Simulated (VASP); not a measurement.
# Co (P6_3/mmc) in VASP: single point with PBE

Aim: the single point of Co with PBE.

Program: VASP 6.6.1. These are calculated values, not measurements. Logs are shortened: lines on timing, memory, paths and dates and some standing lists are left out, and cuts for length are marked.

## (1) The cell of the first run

Symmetry: P6_3/mmc, No. 194, hexagonal system. Conventional cell: a = 2.494 Å, b = 2.494 Å, c = 4.030 Å, α = 90.00°, β = 90.00°, γ = 120.00°. Co (site symmetry -6m2) has 12 Co at 2.48 to 2.49 Å within 3.3 Å.

## (2) Single point, PBE, collinear spin, ferromagnetic start

INCAR

```
PREC     = Accurate       # precision mode
ENCUT    = 520            # plane-wave cutoff, eV
EDIFF    = 1E-6           # SCF threshold, eV
ISMEAR   = 0              # smearing method
SIGMA    = 0.05           # smearing width, eV
LREAL    = F              # projectors in reciprocal space
LASPH    = T              # aspherical terms in the spheres
NELM     = 150            # most SCF steps
ALGO     = Fast           # electronic algorithm
ISIF     = 2              # what is computed and relaxed
LWAVE    = F              # write WAVECAR
LCHARG   = F              # write CHGCAR
ISPIN    = 2              # spin polarisation
MAGMOM   = 1.5 1.5 1.5 1.5 # initial moments
LORBIT   = 11             # projections on sites
LMAXMIX  = 4              # l up to which the mixer works
GGA      = PE             # functional
NBANDS   = 30             # bands
```

KPOINTS

```
Automatic mesh
0
Gamma
  14 8 8
```

POSCAR

```
Co
1.0
   -2.4937131618      0.0000000000      0.0000000000
    0.0000000000      0.0000000000     -4.0300901758
    0.0000000000     -4.3192378958      0.0000000000
Co
4
Direct
    0.0000000000     -0.2500000000     -0.3333333333
   -0.5000000000     -0.7500000000     -0.1666666667
    0.5000000000     -0.2500000000      0.1666666667
    0.0000000000     -0.7500000000      0.3333333333
```

Potentials or basis: VASP PAW PBE potentials, release 64 (Co).

Run with:

```
cat potpaw_PBE.64/Co/POTCAR > POTCAR
mpirun -np 1 vasp_std > vasp.out
```

OUTCAR:

```text
PREC = Accurate
   ENCUT = 520
   EDIFF = 1E-6
   ISMEAR = 0
   LREAL = F
   LASPH = T
   NELM = 150
   ISIF = 2
   ISPIN = 2
   LORBIT = 11
   GGA = PE

 ion  position               nearest neighbor table
   1  0.000  0.750  0.667-   2 2.48   2 2.48   2 2.48   2 2.48   4 2.48   4 2.48   3 2.49   3 2.49
                             3 2.49   3 2.49
   2  0.500  0.250  0.833-   1 2.48   1 2.48   1 2.48   1 2.48   3 2.48   3 2.48   4 2.49   4 2.49
                             4 2.49   4 2.49
   3  0.500  0.750  0.167-   4 2.48   4 2.48   4 2.48   4 2.48   2 2.48   2 2.48   1 2.49   1 2.49
                             1 2.49   1 2.49
   4  0.000  0.250  0.333-   3 2.48   3 2.48   3 2.48   3 2.48   1 2.48   1 2.48   2 2.49   2 2.49
                             2 2.49   2 2.49

  LATTYP: Found a simple orthorhombic cell.
 ALAT       =     2.4937131618
 B/A-ratio  =     1.6161001343
 C/A-ratio  =     1.7320508076

  Lattice vectors:

 A1 = (  -2.4937131618,   0.0000000000,   0.0000000000)
 A2 = (   0.0000000000,   0.0000000000,  -4.0300901758)
 A3 = (   0.0000000000,  -4.3192378958,   0.0000000000)

Analysis of symmetry for initial positions (statically):
=====================================================================
 Subroutine PRICEL returns following result:

  LATTYP: Found a hexagonal cell.
 ALAT       =     2.4937131618
 C/A-ratio  =     1.6161001343

  Lattice vectors:

 A1 = (  -1.2468565809,  -2.1596189479,   0.0000000000)
 A2 = (  -1.2468565809,   2.1596189479,   0.0000000000)
 A3 = (   0.0000000000,   0.0000000000,  -4.0300901758)

   2 primitive cells build up your supercell.

 Routine SETGRP: Setting up the symmetry group for a
 simple orthorhombic supercell.

 Subroutine GETGRP returns: Found  8 space group operations
 (whereof  4 operations were pure point group operations)
 out of a pool of  8 trial point group operations.

The static configuration has the point symmetry C_2h.
 The point group associated with its full space group is D_2h.

Analysis of symmetry for dynamics (positions and initial velocities):
=====================================================================
 Subroutine PRICEL returns following result:

  LATTYP: Found a hexagonal cell.
 ALAT       =     2.4937131618
 C/A-ratio  =     1.6161001343

  Lattice vectors:

 A1 = (  -1.2468565809,  -2.1596189479,   0.0000000000)
 A2 = (  -1.2468565809,   2.1596189479,   0.0000000000)
 A3 = (   0.0000000000,   0.0000000000,  -4.0300901758)

   2 primitive cells build up your supercell.

 Routine SETGRP: Setting up the symmetry group for a
 simple orthorhombic supercell.

 Subroutine GETGRP returns: Found  8 space group operations
 (whereof  4 operations were pure point group operations)
 out of a pool of  8 trial point group operations.

The dynamic configuration has the point symmetry C_2h.
 The point group associated with its full space group is D_2h.

Analysis of structural, dynamic, and magnetic symmetry:
=====================================================================
 Subroutine PRICEL returns following result:

  LATTYP: Found a hexagonal cell.
 ALAT       =     2.4937131618
 C/A-ratio  =     1.6161001343

  Lattice vectors:

 A1 = (  -1.2468565809,  -2.1596189479,   0.0000000000)
 A2 = (  -1.2468565809,   2.1596189479,   0.0000000000)
 A3 = (   0.0000000000,   0.0000000000,  -4.0300901758)

   2 primitive cells build up your supercell.

 Routine SETGRP: Setting up the symmetry group for a
 simple orthorhombic supercell.

 Subroutine GETGRP returns: Found  8 space group operations
 (whereof  4 operations were pure point group operations)
 out of a pool of  8 trial point group operations.

The overall configuration has the point symmetry C_2h.
 The point group associated with its full space group is D_2h.

 Subroutine INISYM returns: Found  8 space group operations
 (whereof  4 operations are pure point group operations),
 and found     2 'primitive' translations

----------------------------------------------------------------------------------------

                                     Primitive cell

  volume of cell :      21.7039

  direct lattice vectors                    reciprocal lattice vectors
    -1.246856581 -2.159618948  0.000000000    -0.401008430 -0.231522325  0.000000000
    -1.246856581  2.159618948  0.000000000    -0.401008430  0.231522325  0.000000000
     0.000000000  0.000000000 -4.030090176     0.000000000  0.000000000 -0.248133406

  length of vectors
     2.493713162  2.493713162  4.030090176     0.463044650  0.463044650  0.248133406

  position of ions in fractional coordinates (direct lattice)
     0.666666667  0.333333333  0.750000000
     0.333333333  0.666666667  0.250000000

  ion indices of the primitive-cell ions
   primitive index   ion index
                 1           1
                 2           4

----------------------------------------------------------------------------------------

 KPOINTS: Automatic mesh

Automatic generation of k-mesh.
 Grid dimensions read from file:
 generate k-points for:   14    8    8

 Generating k-lattice:

  Cartesian coordinates                     Fractional coordinates (reciprocal lattice)
    -0.028643459  0.000000000  0.000000000     0.071428571  0.000000000  0.000000000
     0.000000000  0.000000000 -0.031016676     0.000000000  0.125000000  0.000000000
     0.000000000 -0.028940291  0.000000000     0.000000000  0.000000000  0.125000000

  Length of vectors
     0.028643459  0.031016676  0.028940291

  Shift w.r.t. Gamma in fractional coordinates (k-lattice)
     0.000000000  0.000000000  0.000000000

 Subroutine IBZKPT returns following result:
 ===========================================

 Found    200 irreducible k-points:

 Following reciprocal coordinates:
            Coordinates               Weight
  0.000000  0.000000  0.000000      1.000000
  0.071429  0.000000  0.000000      2.000000
  0.142857  0.000000  0.000000      2.000000
  0.214286  0.000000  0.000000      2.000000
  0.285714  0.000000  0.000000      2.000000
  0.357143  0.000000  0.000000      2.000000
[... 16 lines left out ...]
  0.428571  0.250000  0.000000      4.000000
  0.500000  0.250000  0.000000      2.000000
 [... further k-points ...]
   k-points           NKPTS =    200   k-points in BZ     NKDIM =    200   number of bands    NBANDS=     30
   number of dos      NEDOS =    301   number of ions     NIONS =      4
   total plane-waves  NPLWV =  19200
   dimension x,y,z NGX =    20 NGY =   30 NGZ =   32
   dimension x,y,z NGXF=    40 NGYF=   60 NGZF=   64
   ions per type =               4
   NGX,Y,Z   is equivalent  to a cutoff of  13.33, 12.38, 12.32 a.u.
   NGXF,Y,Z  is equivalent  to a cutoff of  26.67, 24.75, 24.63 a.u.
 SYSTEM =  unknown system
   PREC   = accura    normal or accurate (medium, high low for compatibility)
   ISTART =      0    job   : 0-new  1-cont  2-samecut
   ICHARG =      2    charge: 1-file 2-atom 10-const
   ISPIN  =      2    spin polarized calculation?
   LNONCOLLINEAR =      F non collinear calculations
   LSORBIT =      F    spin-orbit coupling
   LASPH  =      T    aspherical Exc in radial PAW
   ENCUT  =  520.0 eV  38.22 Ry    6.18 a.u.   4.64  7.49  8.03*2*pi/ulx,y,z
   NELM   =    150;   NELMIN=  2; NELMDL= -5     # of ELM steps
   EDIFF  = 0.1E-05   stopping-criterion for ELM
   LREAL  =      F    real-space projection
   EDIFFG = 0.1E-04   stopping-criterion for IOM
   NSW    =      0    number of steps for IOM
   IBRION =     -1    ionic relax: 0-MD 1-quasi-New 2-CG
   NFREE  =      0    steps in history (QN), initial steepest desc. (CG)
   ISIF   =      2    stress and relaxation
   ISYM   =      2    0-nonsym 1-usesym 2-fastsym
   POTIM  = 0.5000    time-step for ionic-motion
   TEBEG  =    0.0;   TEEND  =   0.0 temperature during run
   PSTRESS=    0.0 pullay stress
   NELECT =      36.0000    total number of electrons
   NUPDOWN=      -1.0000    fix difference up-down
   EMIN   =  10.00;   EMAX   =-10.00  energy-range for DOS
   EFERMI =   0.00;   METHOD = LEGACY
   ISMEAR =     0;   SIGMA  =   0.05  broadening in eV -4-tet -1-fermi 0-gaus
   EFERMI_NEDOS =   21; number of points for ismear=-14 and -15
   IALGO  =     68    algorithm
   IMIX   =      4    mixing-type and parameters
     AMIX     =   0.40;   BMIX     =  1.00
     AMIX_MAG =   1.60;   BMIX_MAG =  1.00
  volume/ion in A,a.u.               =      10.85        73.23
  Fermi-wavevector in a.u.,A,eV,Ry     =   1.538106  2.906598 32.188246  2.365769
  Thomas-Fermi vector in A             =   2.644521
   LORBIT       =     11    0 simple, 1 ext, 2 COOP (PROOUT), +10 PAW based schemes
   GGA     = PE    functional components
   LHFCALC =     F    Hartree Fock is set to
   AEXX    =    0.0000 exact exchange contribution
   IVDW    =     0    specifies the selected vdW correction
   LEPSILON=     F    determine dielectric tensor
   LRPA    =     F    only Hartree local field effects (RPA)
 spin polarized calculation
 RMM-DIIS sequential band-by-band and
 Gauss-broadening in eV      SIGMA  =   0.05
  energy-cutoff  :      520.00
  volume of cell :       43.41
 maximum number of plane-waves:      1188
 NGX is ok and might be reduce to    20

 number of electron      35.9999983 magnetization       6.3746045

 Free energy of the ion-electron system (eV)
  ---------------------------------------------------
  ext. energy  EPLUGINS =         0.00000000
  ---------------------------------------------------
  free energy    TOTEN  =       -28.14166750 eV

  energy without entropy =      -28.13768864  energy(sigma->0) =      -28.13967807

 E-fermi :  10.2483     XC(G=0): -13.4022

 val. band max:       10.2438034909   @ k =   0.4286   0.0000   0.1250
 cond. band min:      10.2488426265   @ k =   0.3571   0.0000   0.5000
 fundamental gap:      0.0050391356
 Fermi energy:        10.2483340617

 spin component 1

 k-point     1 :       0.0000    0.0000    0.0000
  band No.  band energies     occupation
      1       1.3498      1.00000
      2       5.1328      1.00000
      3       5.5135      1.00000
      4       5.5326      1.00000
      5       5.8058      1.00000
      6       7.5083      1.00000
[... 22 lines left out ...]
     29      24.2177      0.00000
     30      25.0846      0.00000
[... 728 lines left out ...]
  band No.  band energies     occupation
      1       5.8737      1.00000
      2       5.8737      1.00000
      3       5.9546      1.00000
      4       5.9546      1.00000
      5       6.4891      1.00000
      6       6.4891      1.00000
[... 22 lines left out ...]
     29      22.7758      0.00000
     30      22.7758      0.00000

 [... further k-points ...]

 spin component 2

 k-point     1 :       0.0000    0.0000    0.0000
  band No.  band energies     occupation
      1       1.3378      1.00000
      2       6.0655      1.00000
      3       6.3819      1.00000
      4       6.6965      1.00000
      5       7.0155      1.00000
      6       8.3991      1.00000
[... 22 lines left out ...]
     29      24.7645      0.00000
     30      25.2153      0.00000
[... 728 lines left out ...]
  band No.  band energies     occupation
      1       6.5336      1.00000
      2       6.5336      1.00000
      3       7.1313      1.00000
      4       7.1313      1.00000
      5       7.7086      1.00000
      6       7.7086      1.00000
[... 22 lines left out ...]
     29      23.1620      0.00000
     30      23.1620      0.00000

 [... further k-points ...]

------------------------ aborting loop because EDIFF is reached ----------------------------------------

  FORCE on cell =-STRESS in cart. coord.  units (eV):
  Direction    XX          YY          ZZ          XY          YZ          ZX
  --------------------------------------------------------------------------------------
  -------------------------------------------------------------------------------------
  Total       -0.2428965     -0.1547834     -0.2593998      0.0000000      0.0000000      0.0000000
  in kB       -8.9652734     -5.7130310     -9.5744057      0.0000000      0.0000000      0.0000000
  external PRESSURE =      -8.0842367 kB  Pullay stress =       0.0000000 kB

 VOLUME and BASIS-vectors are now :
 -----------------------------------------------------------------------------
  energy-cutoff  :      520.00
  volume of cell :       43.41
      direct lattice vectors                 reciprocal lattice vectors
    -2.493713162  0.000000000  0.000000000    -0.401008430  0.000000000  0.000000000
     0.000000000  0.000000000 -4.030090176     0.000000000  0.000000000 -0.248133406
     0.000000000 -4.319237896  0.000000000     0.000000000 -0.231522325  0.000000000

 POSITION                                       TOTAL-FORCE (eV/Angst)
 -----------------------------------------------------------------------------------
      0.00000     -2.87949     -3.02257         0.000000      0.006262     -0.000000
     -1.24686     -3.59936     -1.00752        -0.000000     -0.006262     -0.000000
     -1.24686     -0.71987     -3.02257         0.000000      0.006262      0.000000
      0.00000     -1.43975     -1.00752        -0.000000     -0.006262      0.000000
 -----------------------------------------------------------------------------------
    total drift:                                0.000000     -0.000000     -0.000000

  FREE ENERGIE OF THE ION-ELECTRON SYSTEM (eV)
  ---------------------------------------------------
  free  energy   TOTEN  =       -28.1416675000 eV

  energy  without entropy=      -28.1376886432  energy(sigma->0) =      -28.13967807

 total charge

# of ion       s       p       d       tot
------------------------------------------
    1        0.488   0.520   7.265   8.273
    2        0.488   0.520   7.265   8.273
    3        0.488   0.520   7.265   8.273
    4        0.488   0.520   7.265   8.273
--------------------------------------------------
tot          1.952   2.081  29.059  33.092

 magnetization (x)

# of ion       s       p       d       tot
------------------------------------------
    1       -0.015  -0.055   1.685   1.614
    2       -0.015  -0.055   1.685   1.614
    3       -0.015  -0.055   1.685   1.614
    4       -0.015  -0.055   1.685   1.614
--------------------------------------------------
tot         -0.061  -0.220   6.740   6.458
```

It took 8.1 min on 1 thread of Intel Xeon 8259CL, shared host; peak memory 0.42 GiB.

What came out:

* Free energy: -28.1417 eV
* Pressure: -0.8 GPa
* Largest force: 0.006 eV/Å
* Net moment: 6.37 μB per cell
* Site moments: Co +1.61 μB
* Valence electrons inside the program's atomic spheres: Co 8.27

Forces in eV/Å, atoms in the order of the input:
```
Co   0.000  0.006  0.000
Co   0.000 -0.006  0.000
Co   0.000  0.006  0.000
Co   0.000 -0.006  0.000
```

Levels at points of the mesh, in eV from the Fermi level:
Spin up:
| k point | band 17 | band 18 | band 19 | band 20 | band 21 | band 22 | band 23 | band 24 | band 25 | band 26 |
| --- | --- | --- | --- | --- | --- | --- | --- | --- | --- | --- |
| (0.00, 0.00, 0.00) | -0.82 | -0.82 | -0.69 | -0.60 | -0.54 | -0.06 | 1.31 | 3.32 | 6.37 | 9.70 |
| (0.50, 0.00, 0.00) | -0.76 | -0.76 | -0.66 | -0.66 | 1.05 | 1.05 | 7.55 | 7.55 | 8.28 | 8.28 |
| (0.00, 0.50, 0.00) | -1.13 | -1.13 | -1.05 | -1.05 | -0.60 | -0.60 | 1.61 | 1.61 | 7.26 | 7.26 |
| (0.50, 0.50, 0.00) | -0.63 | -0.63 | -0.63 | -0.63 | 2.44 | 2.44 | 2.44 | 2.44 | 10.38 | 10.38 |
| (0.00, 0.00, 0.50) | -1.67 | -1.67 | -1.49 | -1.49 | -0.67 | -0.67 | 4.39 | 4.39 | 6.85 | 6.85 |
| (0.50, 0.00, 0.50) | -0.60 | -0.60 | -0.54 | -0.54 | 1.31 | 1.31 | 3.32 | 3.32 | 9.70 | 9.70 |
| (0.00, 0.50, 0.50) | -1.12 | -1.12 | -1.12 | -1.12 | -0.43 | -0.43 | -0.43 | -0.43 | 14.50 | 14.50 |
| (0.50, 0.50, 0.50) | -0.60 | -0.60 | -0.60 | -0.60 | 1.61 | 1.61 | 1.61 | 1.61 | 7.26 | 7.26 |
Spin down:
```tsv
k point	band 11	band 12	band 13	band 14	band 15	band 16	band 17	band 18	band 19	band 20
(0.00, 0.00, 0.00)	-0.95	-0.61	-0.59	-0.59	-0.17	-0.17	-0.13	1.05	1.05	1.18
(0.50, 0.00, 0.00)	-0.95	-0.95	-0.61	-0.61	0.43	0.43	1.13	1.13	1.18	1.18
(0.00, 0.50, 0.00)	-1.02	-1.02	-0.06	-0.06	0.25	0.25	0.71	0.71	0.71	0.71
(0.50, 0.50, 0.00)	-1.60	-1.60	-0.25	-0.25	-0.25	-0.25	1.22	1.22	1.22	1.22
(0.00, 0.00, 0.50)	-0.70	-0.70	-0.60	-0.60	0.02	0.02	0.04	0.04	0.28	0.28
(0.50, 0.00, 0.50)	-1.02	-1.02	-0.61	-0.61	1.17	1.17	1.31	1.31	1.34	1.34
(0.00, 0.50, 0.50)	-1.20	-1.20	-0.33	-0.33	-0.33	-0.33	0.71	0.71	0.71	0.71
(0.50, 0.50, 0.50)	-0.06	-0.06	0.25	0.25	0.25	0.25	1.27	1.27	1.27	1.27
```
